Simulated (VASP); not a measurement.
Be, 2 atoms in the cell. The structure is tetragonal, space group I4_1/amd (No. 141). Conventional cell: a = 3.063 Å, b = 3.063 Å, c = 1.683 Å, α = 90.00°, β = 90.00°, γ = 90.00°. Within 2.1 Å of Be (site symmetry -4m2) lie 10 Be at 1.59 to 1.98 Å. 

| Item | Value |
| --- | --- |
| Program | VASP 6.6.1 |
| Task | single point |
| Functional | PBEsol |
| Potentials or basis | VASP PAW PBE potentials, release 64 (Be) |
| Cutoff | 520 eV |
| k mesh | 26 × 26 × 26 |
| Occupations | fermi-dirac, width 0.05 eV |
| Spin | no spin polarisation |
| Dipole correction | no |
| Further INCAR settings | ALGO = Normal; EDIFF = 1e-07; NBANDS = 9 |

Potentials or basis: VASP PAW PBE potentials, release 64 (Be).

Run with:

```console
$ cat potpaw_PBE.64/Be/POTCAR > POTCAR
$ mpirun -np 1 vasp_std > vasp.out
```

Hardware: 1 thread of Intel(R) Xeon(R) 6975P-C (Granite Rapids), with other jobs on the host.

Task: How long does it take, and how much memory?

Result: It took 34 s on 1 thread of Intel(R) Xeon(R) 6975P-C (Granite Rapids), with other jobs on the host, peak memory 0.18 GiB. Counts: scf iterations 12, k points 1330.
